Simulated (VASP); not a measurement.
# BaZnPF (P4/nmm) in VASP: single point with PBE

Aim: the single point of BaZnPF with PBE.

Everything below comes from runs of VASP 6.6.1. Logs are shortened: lines on timing, memory, paths and dates and some standing lists are left out, and cuts for length are marked.

### Step 1. The cell of the first run

The structure is tetragonal, space group P4/nmm (No. 129). Conventional cell: a = 4.210 Å, b = 4.210 Å, c = 9.580 Å, α = 90.00°, β = 90.00°, γ = 90.00°. Within 3.5 Å of Ba (site symmetry 4mm) lie 4 F at 2.65 Å and 4 P at 3.45 Å. Zn (site symmetry -4m2) has 4 P at 2.54 Å and 4 Zn at 2.98 Å within 3.4 Å. P (site symmetry 4mm) has 4 Zn at 2.54 Å and 4 Ba at 3.45 Å within 3.5 Å. F (site symmetry -4m2) has 4 Ba at 2.65 Å and 4 F at 2.98 Å within 3.5 Å.

### Step 2. Single point, PBE

File INCAR:

```
PREC = Accurate
ENCUT = 1350
EDIFF = 1E-6
ISMEAR = -1
SIGMA = 0.1
LREAL = F
LASPH = T
NELM = 120
ALGO = Normal
ISIF = 2
LWAVE = F
LCHARG = F
GGA = PE
NBANDS = 44
GGA_COMPAT = F
```

File KPOINTS:

```
regular mesh
0
Gamma
  8 8 4
```

File POSCAR:

```
BaZnPF
1.0
    4.2101350000      0.0000000000      0.0000000000
    0.0000000000      4.2101350000      0.0000000000
    0.0000000000      0.0000000000      9.5798370000
Ba Zn P F
2 2 2 2
Direct
    0.2500000000      0.2500000000      0.3317700000
    0.7500000000      0.7500000000      0.6682300000
    0.2500000000      0.7500000000      0.0000000000
    0.7500000000      0.2500000000      0.0000000000
    0.7500000000      0.7500000000      0.1491000000
    0.2500000000      0.2500000000      0.8509000000
    0.2500000000      0.7500000000      0.5000000000
    0.7500000000      0.2500000000      0.5000000000
```

Potentials or basis: VASP PAW PBE potentials, release 64 (Ba_sv, Zn, P, F_h).

The run is started by

```sh
> cat potpaw_PBE.64/Ba_sv/POTCAR potpaw_PBE.64/Zn/POTCAR potpaw_PBE.64/P/POTCAR potpaw_PBE.64/F_h/POTCAR > POTCAR
> mpirun -np 1 vasp_std > vasp.out
```

OUTCAR:

```text
PREC = Accurate
   ENCUT = 1350
   EDIFF = 1E-6
   ISMEAR = -1
   LREAL = F
   LASPH = T
   NELM = 120
   ISIF = 2
   GGA = PE

 ion  position               nearest neighbor table
   1  0.250  0.250  0.332-   7 2.65   8 2.65   7 2.65   8 2.65   5 3.45   5 3.45   5 3.45   5 3.45
                             4 3.81   3 3.81   4 3.81   3 3.81   2 4.39   2 4.39   2 4.39   2 4.39
   2  0.750  0.750  0.668-   7 2.65   8 2.65   8 2.65   7 2.65   6 3.45   6 3.45   6 3.45   6 3.45
                             3 3.81   4 3.81   4 3.81   3 3.81   1 4.39   1 4.39   1 4.39   1 4.39
   3  0.250  0.750  0.000-   5 2.54   6 2.54   6 2.54   5 2.54   4 2.98   4 2.98   4 2.98   4 2.98
                             2 3.81   1 3.81   2 3.81   1 3.81
   4  0.750  0.250  0.000-   5 2.54   6 2.54   5 2.54   6 2.54   3 2.98   3 2.98   3 2.98   3 2.98
                             1 3.81   2 3.81   2 3.81   1 3.81
   5  0.750  0.750  0.149-   3 2.54   4 2.54   4 2.54   3 2.54   1 3.45   1 3.45   1 3.45   1 3.45

   6  0.250  0.250  0.851-   3 2.54   4 2.54   3 2.54   4 2.54   2 3.45   2 3.45   2 3.45   2 3.45

   7  0.250  0.750  0.500-   1 2.65   2 2.65   1 2.65   2 2.65
   8  0.750  0.250  0.500-   1 2.65   2 2.65   2 2.65   1 2.65

  LATTYP: Found a simple tetragonal cell.
 ALAT       =     4.2101350000
 C/A-ratio  =     2.2754227596

  Lattice vectors:

 A1 = (   4.2101350000,   0.0000000000,   0.0000000000)
 A2 = (   0.0000000000,   4.2101350000,   0.0000000000)
 A3 = (   0.0000000000,   0.0000000000,   9.5798370000)

Analysis of symmetry for initial positions (statically):
=====================================================================
 Subroutine PRICEL returns:
 Original cell was already a primitive cell.

 Routine SETGRP: Setting up the symmetry group for a
 simple tetragonal supercell.

 Subroutine GETGRP returns: Found 16 space group operations
 (whereof  4 operations were pure point group operations)
 out of a pool of 16 trial point group operations.

The static configuration has the point symmetry C_2h.
 The point group associated with its full space group is D_4h.

Analysis of symmetry for dynamics (positions and initial velocities):
=====================================================================
 Subroutine PRICEL returns:
 Original cell was already a primitive cell.

 Routine SETGRP: Setting up the symmetry group for a
 simple tetragonal supercell.

 Subroutine GETGRP returns: Found 16 space group operations
 (whereof  4 operations were pure point group operations)
 out of a pool of 16 trial point group operations.

The dynamic configuration has the point symmetry C_2h.
 The point group associated with its full space group is D_4h.

 Subroutine INISYM returns: Found 16 space group operations
 (whereof  4 operations are pure point group operations),
 and found     1 'primitive' translations

----------------------------------------------------------------------------------------

                                     Primitive cell

  volume of cell :     169.8049

  direct lattice vectors                    reciprocal lattice vectors
     4.210135000  0.000000000  0.000000000     0.237522075  0.000000000  0.000000000
     0.000000000  4.210135000  0.000000000     0.000000000  0.237522075  0.000000000
     0.000000000  0.000000000  9.579837000     0.000000000  0.000000000  0.104385910

  length of vectors
     4.210135000  4.210135000  9.579837000     0.237522075  0.237522075  0.104385910

  position of ions in fractional coordinates (direct lattice)
     0.250000000  0.250000000  0.331770000
     0.750000000  0.750000000  0.668230000
     0.250000000  0.750000000  0.000000000
     0.750000000  0.250000000  0.000000000
     0.750000000  0.750000000  0.149100000
     0.250000000  0.250000000  0.850900000
     0.250000000  0.750000000  0.500000000
     0.750000000  0.250000000  0.500000000

  ion indices of the primitive-cell ions
   primitive index   ion index
                 1           1
                 2           2
                 3           3
                 4           4
                 5           5
                 6           6
                 7           7
                 8           8

----------------------------------------------------------------------------------------

 KPOINTS: regular mesh

Automatic generation of k-mesh.
 Grid dimensions read from file:
 generate k-points for:    8    8    4

 Generating k-lattice:

  Cartesian coordinates                     Fractional coordinates (reciprocal lattice)
     0.029690259  0.000000000  0.000000000     0.125000000  0.000000000  0.000000000
     0.000000000  0.029690259  0.000000000     0.000000000  0.125000000  0.000000000
     0.000000000  0.000000000  0.026096477     0.000000000  0.000000000  0.250000000

  Length of vectors
     0.029690259  0.029690259  0.026096477

  Shift w.r.t. Gamma in fractional coordinates (k-lattice)
     0.000000000  0.000000000  0.000000000

 Subroutine IBZKPT returns following result:
 ===========================================

 Found     45 irreducible k-points:

 Following reciprocal coordinates:
            Coordinates               Weight
  0.000000  0.000000  0.000000      1.000000
  0.125000  0.000000  0.000000      4.000000
  0.250000  0.000000  0.000000      4.000000
  0.375000  0.000000  0.000000      4.000000
  0.500000  0.000000  0.000000      2.000000
  0.125000  0.125000  0.000000      4.000000
[... 16 lines left out ...]
  0.375000  0.125000  0.250000     16.000000
  0.500000  0.125000  0.250000      8.000000
 [... further k-points ...]
   k-points           NKPTS =     45   k-points in BZ     NKDIM =     45   number of bands    NBANDS=     44
   number of dos      NEDOS =    301   number of ions     NIONS =      8
   total plane-waves  NPLWV = 300000
   dimension x,y,z NGX =    50 NGY =   50 NGZ =  120
   dimension x,y,z NGXF=   100 NGYF=  100 NGZF=  240
   ions per type =               2   2   2   2
   NGX,Y,Z   is equivalent  to a cutoff of  19.74, 19.74, 20.82 a.u.
   NGXF,Y,Z  is equivalent  to a cutoff of  39.49, 39.49, 41.65 a.u.
 SYSTEM =  unknown system
   PREC   = accura    normal or accurate (medium, high low for compatibility)
   ISTART =      0    job   : 0-new  1-cont  2-samecut
   ICHARG =      2    charge: 1-file 2-atom 10-const
   ISPIN  =      1    spin polarized calculation?
   LNONCOLLINEAR =      F non collinear calculations
   LSORBIT =      F    spin-orbit coupling
   LASPH  =      T    aspherical Exc in radial PAW
   ENCUT  = 1350.0 eV  99.22 Ry    9.96 a.u.  12.61 12.61 28.70*2*pi/ulx,y,z
   NELM   =    120;   NELMIN=  2; NELMDL= -5     # of ELM steps
   EDIFF  = 0.1E-05   stopping-criterion for ELM
   LREAL  =      F    real-space projection
   EDIFFG = 0.1E-04   stopping-criterion for IOM
   NSW    =      0    number of steps for IOM
   IBRION =     -1    ionic relax: 0-MD 1-quasi-New 2-CG
   NFREE  =      0    steps in history (QN), initial steepest desc. (CG)
   ISIF   =      2    stress and relaxation
   ISYM   =      2    0-nonsym 1-usesym 2-fastsym
   POTIM  = 0.5000    time-step for ionic-motion
   TEBEG  =    0.0;   TEEND  =   0.0 temperature during run
   PSTRESS=    0.0 pullay stress
   NELECT =      68.0000    total number of electrons
   NUPDOWN=      -1.0000    fix difference up-down
   EMIN   =  10.00;   EMAX   =-10.00  energy-range for DOS
   EFERMI =   0.00;   METHOD = LEGACY
   ISMEAR =    -1;   SIGMA  =   0.10  broadening in eV -4-tet -1-fermi 0-gaus
   EFERMI_NEDOS =   21; number of points for ismear=-14 and -15
   IALGO  =     38    algorithm
   IMIX   =      4    mixing-type and parameters
     AMIX     =   0.40;   BMIX     =  1.00
     AMIX_MAG =   1.60;   BMIX_MAG =  1.00
  volume/ion in A,a.u.               =      21.23       143.24
  Fermi-wavevector in a.u.,A,eV,Ry     =   1.206686  2.280307 19.811335  1.456092
  Thomas-Fermi vector in A             =   2.342346
   LORBIT       =      0    0 simple, 1 ext, 2 COOP (PROOUT), +10 PAW based schemes
   GGA     = PE    functional components
   LHFCALC =     F    Hartree Fock is set to
   AEXX    =    0.0000 exact exchange contribution
   IVDW    =     0    specifies the selected vdW correction
   LEPSILON=     F    determine dielectric tensor
   LRPA    =     F    only Hartree local field effects (RPA)
 non-spin polarized calculation
  energy-cutoff  :     1350.00
  volume of cell :      169.80
 maximum number of plane-waves:     19184
   NGX = 25   NGY = 25   NGZ = 57

 number of electron      67.9999998 magnetization

 Free energy of the ion-electron system (eV)
  ---------------------------------------------------
  ext. energy  EPLUGINS =         0.00000000
  ---------------------------------------------------
  free energy    TOTEN  =       -35.42692486 eV

  energy without entropy =      -35.42269602  energy(sigma->0) =      -35.42481044

 E-fermi :   3.4116     XC(G=0):  -9.5483

 val. band max:        3.0752247648   @ k =   0.0000   0.0000   0.0000
 cond. band min:       3.5263219900   @ k =   0.0000   0.0000   0.0000
 fundamental gap:      0.4510972251
 Fermi energy:         3.4116336773

 k-point     1 :       0.0000    0.0000    0.0000
  band No.  band energies     occupation
      1     -24.3663      2.00000
      2     -24.2055      2.00000
      3     -20.3188      2.00000
      4     -20.1785      2.00000
      5      -9.5024      2.00000
      6      -9.4526      2.00000
[... 36 lines left out ...]
     43       8.2776      0.00000
     44       8.3169      0.00000

 k-point     2 :       0.1250    0.0000    0.0000
  band No.  band energies     occupation
      1     -24.3516      2.00000
      2     -24.2024      2.00000
      3     -20.3230      2.00000
      4     -20.1944      2.00000
      5      -9.5776      2.00000
      6      -9.5148      2.00000
[... 1026 lines left out ...]
 k-point    24 :       0.5000    0.1250    0.2500
  band No.  band energies     occupation
      1     -24.2152      2.00000
      2     -24.2152      2.00000
      3     -20.3284      2.00000
      4     -20.3284      2.00000
      5      -9.7188      2.00000
      6      -9.7188      2.00000
[... 36 lines left out ...]
     43       8.7016      0.00000
     44       8.7017      0.00000

 [... further k-points ...]

------------------------ aborting loop because EDIFF is reached ----------------------------------------

  FORCE on cell =-STRESS in cart. coord.  units (eV):
  Direction    XX          YY          ZZ          XY          YZ          ZX
  --------------------------------------------------------------------------------------
  -------------------------------------------------------------------------------------
  Total       -0.8738837     -0.8738837     -0.6118139      0.0000000     -0.0000000      0.0000000
  in kB       -8.2454446     -8.2454446     -5.7727101      0.0000000     -0.0000000      0.0000000
  external PRESSURE =      -7.4211998 kB  Pullay stress =       0.0000000 kB

 VOLUME and BASIS-vectors are now :
 -----------------------------------------------------------------------------
  energy-cutoff  :     1350.00
  volume of cell :      169.80
      direct lattice vectors                 reciprocal lattice vectors
     4.210135000  0.000000000  0.000000000     0.237522075  0.000000000  0.000000000
     0.000000000  4.210135000  0.000000000     0.000000000  0.237522075  0.000000000
     0.000000000  0.000000000  9.579837000     0.000000000  0.000000000  0.104385910

 POSITION                                       TOTAL-FORCE (eV/Angst)
 -----------------------------------------------------------------------------------
      1.05253      1.05253      3.17830         0.000000      0.000000     -0.093009
      3.15760      3.15760      6.40153        -0.000000     -0.000000      0.093009
      1.05253      3.15760      0.00000        -0.000000      0.000000     -0.000000
      3.15760      1.05253      0.00000         0.000000     -0.000000      0.000000
      3.15760      3.15760      1.42835         0.000000      0.000000     -0.167281
      1.05253      1.05253      8.15148        -0.000000     -0.000000      0.167281
      1.05253      3.15760      4.78992         0.000000      0.000000      0.000000
      3.15760      1.05253      4.78992         0.000000      0.000000      0.000000
 -----------------------------------------------------------------------------------
    total drift:                                0.000000     -0.000000      0.000000

  FREE ENERGIE OF THE ION-ELECTRON SYSTEM (eV)
  ---------------------------------------------------
  free  energy   TOTEN  =       -35.4269248610 eV

  energy  without entropy=      -35.4226960210  energy(sigma->0) =      -35.42481044
```

Run time: 21 min. Hardware: 1 thread of Intel Xeon Platinum 8488C (Sapphire Rapids), shared host; peak memory 1.5 GiB.

What came out:

| Property | Result |
| --- | --- |
| Free energy | -35.4269 eV |
| Pressure | -0.7 GPa |
| Largest force | 0.167 eV/Å |
| Band gap on the k mesh | 0.45 eV |

Forces on the atoms (eV/Å):
```
Ba   0.000  0.000 -0.093
Ba   0.000  0.000  0.093
Zn   0.000  0.000  0.000
Zn   0.000  0.000  0.000
P    0.000  0.000 -0.167
P    0.000  0.000  0.167
F    0.000  0.000  0.000
F    0.000  0.000  0.000
```

Caveat: semilocal functionals underestimate gaps, and a narrow one can read as zero; spin-orbit coupling is left out, which moves the levels of the heavy elements. A k mesh can miss the band edges.
